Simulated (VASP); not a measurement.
# InAs (F-43m) in VASP: further runs

The runs below take InAs through single point, relaxation of volume and atoms at fixed shape, with PBEsol.

Program: VASP 6.6.1. These are calculated values, not measurements. Logs are shortened: lines on timing, memory, paths and dates and some standing lists are left out, and cuts for length are marked.

## Step 1: The cell of the first run

It takes space group F-43m (No. 216, cubic). Conventional cell: a = 6.096 Å, b = 6.096 Å, c = 6.096 Å, α = 90.00°, β = 90.00°, γ = 90.00°. In (site symmetry -43m) has 4 As at 2.64 Å within 3.5 Å. Within 3.5 Å of As (site symmetry -43m) lie 4 In at 2.64 Å.

## Step 2: Single point, PBEsol

Input file INCAR:

```
SYSTEM = InAs
ALGO = Normal
EDIFF = 1E-6
ENCUT = 520
GGA = PS
ISIF = 2
ISMEAR = -1
LASPH = .TRUE.
LCHARG = .FALSE.
LREAL = Auto
LUSENCCL = .FALSE.
LWAVE = .FALSE.
NBANDS = 326
NELM = 100
PREC = Accurate
SIGMA = 0.05
```

Input file KPOINTS:

```
Automatic mesh
0
Gamma
  1 1 1
  0.5 0.5 0.5
```

Input file POSCAR:

```
InAs
1.0
   12.1910138033      0.0000000000      0.0000000000
    0.0000000000     12.1910138033      0.0000000000
    0.0000000000      0.0000000000     12.1910138033
In As
32 32
Direct
    0.0000000000      0.0000000000      0.0000000000
    0.0000000000      0.0000000000      0.5000000000
    0.0000000000      0.5000000000      0.0000000000
    0.0000000000      0.5000000000      0.5000000000
    0.5000000000      0.0000000000      0.0000000000
    0.5000000000      0.0000000000      0.5000000000
    0.5000000000      0.5000000000      0.0000000000
    0.5000000000      0.5000000000      0.5000000000
    0.2500000000      0.2500000000      0.0000000000
    0.2500000000      0.2500000000      0.5000000000
    0.2500000000      0.7500000000      0.0000000000
    0.2500000000      0.7500000000      0.5000000000
    0.7500000000      0.2500000000      0.0000000000
    0.7500000000      0.2500000000      0.5000000000
    0.7500000000      0.7500000000      0.0000000000
    0.7500000000      0.7500000000      0.5000000000
    0.2500000000      0.0000000000      0.2500000000
    0.2500000000      0.0000000000      0.7500000000
    0.2500000000      0.5000000000      0.2500000000
    0.2500000000      0.5000000000      0.7500000000
    0.7500000000      0.0000000000      0.2500000000
    0.7500000000      0.0000000000      0.7500000000
    0.7500000000      0.5000000000      0.2500000000
    0.7500000000      0.5000000000      0.7500000000
    0.0000000000      0.2500000000      0.2500000000
    0.0000000000      0.2500000000      0.7500000000
    0.0000000000      0.7500000000      0.2500000000
    0.0000000000      0.7500000000      0.7500000000
    0.5000000000      0.2500000000      0.2500000000
    0.5000000000      0.2500000000      0.7500000000
    0.5000000000      0.7500000000      0.2500000000
    0.5000000000      0.7500000000      0.7500000000
    0.1250000000      0.1250000000      0.1250000000
    0.1250000000      0.1250000000      0.6250000000
    0.1250000000      0.6250000000      0.1250000000
    0.1250000000      0.6250000000      0.6250000000
    0.6250000000      0.1250000000      0.1250000000
    0.6250000000      0.1250000000      0.6250000000
    0.6250000000      0.6250000000      0.1250000000
    0.6250000000      0.6250000000      0.6250000000
    0.3750000000      0.3750000000      0.1250000000
    0.3750000000      0.3750000000      0.6250000000
    0.3750000000      0.8750000000      0.1250000000
    0.3750000000      0.8750000000      0.6250000000
    0.8750000000      0.3750000000      0.1250000000
    0.8750000000      0.3750000000      0.6250000000
    0.8750000000      0.8750000000      0.1250000000
    0.8750000000      0.8750000000      0.6250000000
    0.3750000000      0.1250000000      0.3750000000
    0.3750000000      0.1250000000      0.8750000000
    0.3750000000      0.6250000000      0.3750000000
    0.3750000000      0.6250000000      0.8750000000
    0.8750000000      0.1250000000      0.3750000000
    0.8750000000      0.1250000000      0.8750000000
    0.8750000000      0.6250000000      0.3750000000
    0.8750000000      0.6250000000      0.8750000000
    0.1250000000      0.3750000000      0.3750000000
    0.1250000000      0.3750000000      0.8750000000
    0.1250000000      0.8750000000      0.3750000000
    0.1250000000      0.8750000000      0.8750000000
    0.6250000000      0.3750000000      0.3750000000
    0.6250000000      0.3750000000      0.8750000000
    0.6250000000      0.8750000000      0.3750000000
    0.6250000000      0.8750000000      0.8750000000
```

Potentials or basis: VASP PAW PBE potentials, release 64 (In_d, As).

Started as:

```bash
$ cat potpaw_PBE.64/In_d/POTCAR potpaw_PBE.64/As/POTCAR > POTCAR
$ mpirun -np 1 vasp_std > vasp.out
```

OUTCAR:

```text
SYSTEM = InAs
   EDIFF = 1E-6
   ENCUT = 520
   GGA = PS
   ISIF = 2
   ISMEAR = -1
   LASPH = .TRUE.
   LREAL = Auto
   NELM = 100
   PREC = Accurate

 ion  position               nearest neighbor table
   1  0.000  0.000  0.000-  33 2.64  47 2.64  54 2.64  60 2.64
   2  0.000  0.000  0.500-  34 2.64  48 2.64  53 2.64  59 2.64
   3  0.000  0.500  0.000-  35 2.64  45 2.64  56 2.64  58 2.64
   4  0.000  0.500  0.500-  36 2.64  46 2.64  55 2.64  57 2.64
   5  0.500  0.000  0.000-  37 2.64  43 2.64  50 2.64  64 2.64
   6  0.500  0.000  0.500-  38 2.64  44 2.64  49 2.64  63 2.64
[... 56 lines left out ...]
  63  0.625  0.875  0.375-   6 2.64  16 2.64  21 2.64  31 2.64
  64  0.625  0.875  0.875-   5 2.64  15 2.64  22 2.64  32 2.64

  LATTYP: Found a simple cubic cell.
 ALAT       =    12.1910138033

  Lattice vectors:

 A1 = (  12.1910138033,   0.0000000000,   0.0000000000)
 A2 = (   0.0000000000,  12.1910138033,   0.0000000000)
 A3 = (   0.0000000000,   0.0000000000,  12.1910138033)

Analysis of symmetry for initial positions (statically):
=====================================================================
 Subroutine PRICEL returns following result:

  LATTYP: Found a face centered cubic cell.
 ALAT       =     6.0955069017

  Lattice vectors:

 A1 = (   3.0477534508,  -3.0477534508,   0.0000000000)
 A2 = (   3.0477534508,   0.0000000000,   3.0477534508)
 A3 = (   0.0000000000,  -3.0477534508,   3.0477534508)

  32 primitive cells build up your supercell.

 Routine SETGRP: Setting up the symmetry group for a
 simple cubic supercell.

 Subroutine GETGRP returns: Found 24 space group operations
 (whereof 24 operations were pure point group operations)
 out of a pool of 48 trial point group operations.

The static configuration has the point symmetry T_d .

Analysis of symmetry for dynamics (positions and initial velocities):
=====================================================================
 Subroutine PRICEL returns following result:

  LATTYP: Found a face centered cubic cell.
 ALAT       =     6.0955069017

  Lattice vectors:

 A1 = (   3.0477534508,  -3.0477534508,   0.0000000000)
 A2 = (   3.0477534508,   0.0000000000,   3.0477534508)
 A3 = (   0.0000000000,  -3.0477534508,   3.0477534508)

  32 primitive cells build up your supercell.

 Routine SETGRP: Setting up the symmetry group for a
 simple cubic supercell.

 Subroutine GETGRP returns: Found 24 space group operations
 (whereof 24 operations were pure point group operations)
 out of a pool of 48 trial point group operations.

The dynamic configuration has the point symmetry T_d .

 Subroutine INISYM returns: Found 24 space group operations
 (whereof 24 operations are pure point group operations),
 and found    32 'primitive' translations

----------------------------------------------------------------------------------------

                                     Primitive cell

  volume of cell :      56.6200

  direct lattice vectors                    reciprocal lattice vectors
     3.047753451 -3.047753451  0.000000000     0.164055265 -0.164055265 -0.164055265
     3.047753451  0.000000000  3.047753451     0.164055265  0.164055265  0.164055265
     0.000000000 -3.047753451  3.047753451    -0.164055265 -0.164055265  0.164055265

  length of vectors
     4.310174265  4.310174265  4.310174265     0.284152054  0.284152054  0.284152054

  position of ions in fractional coordinates (direct lattice)
     0.000000000  0.000000000  0.000000000
     0.750000000  0.750000000  0.750000000

  ion indices of the primitive-cell ions
   primitive index   ion index
                 1           1
                 2          33

----------------------------------------------------------------------------------------

 KPOINTS: Automatic mesh

Automatic generation of k-mesh.
 Grid dimensions read from file:
 generate k-points for:    1    1    1

 Generating k-lattice:

  Cartesian coordinates                     Fractional coordinates (reciprocal lattice)
     0.082027632  0.000000000  0.000000000     1.000000000  0.000000000  0.000000000
     0.000000000  0.082027632  0.000000000     0.000000000  1.000000000  0.000000000
     0.000000000  0.000000000  0.082027632     0.000000000  0.000000000  1.000000000

  Length of vectors
     0.082027632  0.082027632  0.082027632

  Shift w.r.t. Gamma in fractional coordinates (k-lattice)
     0.500000000  0.500000000  0.500000000

 Subroutine IBZKPT returns following result:
 ===========================================

 Found      1 irreducible k-points:

 Following reciprocal coordinates:
            Coordinates               Weight
  0.500000  0.500000  0.500000      1.000000
   k-points           NKPTS =      1   k-points in BZ     NKDIM =      1   number of bands    NBANDS=    326
   number of dos      NEDOS =    301   number of ions     NIONS =     64
   total plane-waves  NPLWV = 884736
   dimension x,y,z NGX =    96 NGY =   96 NGZ =   96
   dimension x,y,z NGXF=   192 NGYF=  192 NGZF=  192
   ions per type =              32  32
   NGX,Y,Z   is equivalent  to a cutoff of  13.09, 13.09, 13.09 a.u.
   NGXF,Y,Z  is equivalent  to a cutoff of  26.18, 26.18, 26.18 a.u.
 SYSTEM =  InAs
   PREC   = accura    normal or accurate (medium, high low for compatibility)
   ISTART =      0    job   : 0-new  1-cont  2-samecut
   ICHARG =      2    charge: 1-file 2-atom 10-const
   ISPIN  =      1    spin polarized calculation?
   LNONCOLLINEAR =      F non collinear calculations
   LSORBIT =      F    spin-orbit coupling
   LASPH  =      T    aspherical Exc in radial PAW
   ENCUT  =  520.0 eV  38.22 Ry    6.18 a.u.  22.67 22.67 22.67*2*pi/ulx,y,z
   NELM   =    100;   NELMIN=  2; NELMDL= -5     # of ELM steps
   EDIFF  = 0.1E-05   stopping-criterion for ELM
   LREAL  =      T    real-space projection
   EDIFFG = 0.1E-04   stopping-criterion for IOM
   NSW    =      0    number of steps for IOM
   IBRION =     -1    ionic relax: 0-MD 1-quasi-New 2-CG
   NFREE  =      0    steps in history (QN), initial steepest desc. (CG)
   ISIF   =      2    stress and relaxation
   ISYM   =      2    0-nonsym 1-usesym 2-fastsym
   POTIM  = 0.5000    time-step for ionic-motion
   TEBEG  =    0.0;   TEEND  =   0.0 temperature during run
   PSTRESS=    0.0 pullay stress
   NELECT =     576.0000    total number of electrons
   NUPDOWN=      -1.0000    fix difference up-down
   EMIN   =  10.00;   EMAX   =-10.00  energy-range for DOS
   EFERMI =   0.00;   METHOD = LEGACY
   ISMEAR =    -1;   SIGMA  =   0.05  broadening in eV -4-tet -1-fermi 0-gaus
   EFERMI_NEDOS =   21; number of points for ismear=-14 and -15
   IALGO  =     38    algorithm
   IMIX   =      4    mixing-type and parameters
     AMIX     =   0.40;   BMIX     =  1.00
     AMIX_MAG =   1.60;   BMIX_MAG =  1.00
  volume/ion in A,a.u.               =      28.31       191.05
  Fermi-wavevector in a.u.,A,eV,Ry     =   1.117316  2.111420 16.985431  1.248394
  Thomas-Fermi vector in A             =   2.253937
   LORBIT       =      0    0 simple, 1 ext, 2 COOP (PROOUT), +10 PAW based schemes
   GGA     = PS    functional components
   LHFCALC =     F    Hartree Fock is set to
   AEXX    =    0.0000 exact exchange contribution
   IVDW    =     0    specifies the selected vdW correction
   LEPSILON=     F    determine dielectric tensor
   LRPA    =     F    only Hartree local field effects (RPA)
 non-spin polarized calculation
  energy-cutoff  :      520.00
  volume of cell :     1811.84
 maximum number of plane-waves:     48848
 NGX is ok and might be reduce to    96

 number of electron     575.9999981 magnetization

 Free energy of the ion-electron system (eV)
  ---------------------------------------------------
  ext. energy  EPLUGINS =         0.00000000
  ---------------------------------------------------
  free energy    TOTEN  =      -267.52461706 eV

  energy without entropy =     -267.52461435  energy(sigma->0) =     -267.52461570

 E-fermi :   4.4659     XC(G=0):  -9.1582

 val. band max:        3.6235933367   @ k =   0.5000   0.5000   0.5000
 cond. band min:       5.2736460696   @ k =   0.5000   0.5000   0.5000
 fundamental gap:      1.6500527329
 Fermi energy:         4.4659494489

 k-point     1 :       0.5000    0.5000    0.5000
  band No.  band energies     occupation
      1     -10.2882      2.00000
      2     -10.2882      2.00000
      3     -10.2882      2.00000
      4     -10.2882      2.00000
      5     -10.2882      2.00000
      6     -10.2882      2.00000
[... 292 lines left out ...]
    299       6.3431      0.00000
    300       6.3431      0.00000
 [bands above 300 left out]

------------------------ aborting loop because EDIFF is reached ----------------------------------------

  FORCE on cell =-STRESS in cart. coord.  units (eV):
  Direction    XX          YY          ZZ          XY          YZ          ZX
  --------------------------------------------------------------------------------------
  -------------------------------------------------------------------------------------
  Total        2.4075588      2.4075588      2.4075588     -0.0000000     -0.0000000     -0.0000000
  in kB        2.1289625      2.1289625      2.1289625     -0.0000000     -0.0000000     -0.0000000
  external PRESSURE =       2.1289625 kB  Pullay stress =       0.0000000 kB

 VOLUME and BASIS-vectors are now :
 -----------------------------------------------------------------------------
  energy-cutoff  :      520.00
  volume of cell :     1811.84
      direct lattice vectors                 reciprocal lattice vectors
    12.191013803  0.000000000  0.000000000     0.082027632  0.000000000  0.000000000
     0.000000000 12.191013803  0.000000000     0.000000000  0.082027632  0.000000000
     0.000000000  0.000000000 12.191013803     0.000000000  0.000000000  0.082027632

 POSITION                                       TOTAL-FORCE (eV/Angst)
 -----------------------------------------------------------------------------------
      0.00000      0.00000      0.00000        -0.000000     -0.000000     -0.000000
      0.00000      0.00000      6.09551        -0.000000      0.000000      0.000000
      0.00000      6.09551      0.00000        -0.000000     -0.000000      0.000000
      0.00000      6.09551      6.09551        -0.000000     -0.000000     -0.000000
      6.09551      0.00000      0.00000         0.000000      0.000000      0.000000
      6.09551      0.00000      6.09551         0.000000     -0.000000     -0.000000
[... 56 lines left out ...]
      7.61938     10.66714      4.57163        -0.000000      0.000000     -0.000000
      7.61938     10.66714     10.66714        -0.000000     -0.000000     -0.000000
 -----------------------------------------------------------------------------------
    total drift:                                0.000000      0.000000      0.000000

  FREE ENERGIE OF THE ION-ELECTRON SYSTEM (eV)
  ---------------------------------------------------
  free  energy   TOTEN  =      -267.5246170553 eV

  energy  without entropy=     -267.5246143538  energy(sigma->0) =     -267.52461570
```

Run time: 2.2 min. Hardware: 1 × NVIDIA H100 80GB with 1 thread of AMD EPYC 7R13 (Zen 3), shared host; peak memory 2.2 GiB.

What came out:

| Property | Result |
| --- | --- |
| Free energy | -267.5246 eV |
| Pressure | 0.2 GPa |
| Band gap on the k mesh | 1.65 eV |

Levels at points of the mesh, in eV from the valence-band top:
| k point | band 285 | band 286 | band 287 | band 288 | band 289 | band 290 | band 291 | band 292 |
| --- | --- | --- | --- | --- | --- | --- | --- | --- |
| (0.50, 0.50, 0.50) | 0.00 | 0.00 | 0.00 | 0.00 | 1.65 | 1.65 | 1.65 | 1.65 |

Caveat: the PAW data sets were made with another functional, which shifts forces and pressure a little; spin-orbit coupling is left out, which moves the levels of the heavy elements; a shifted mesh leaves out Γ, where band edges can lie.

[end of part 1 of 2]
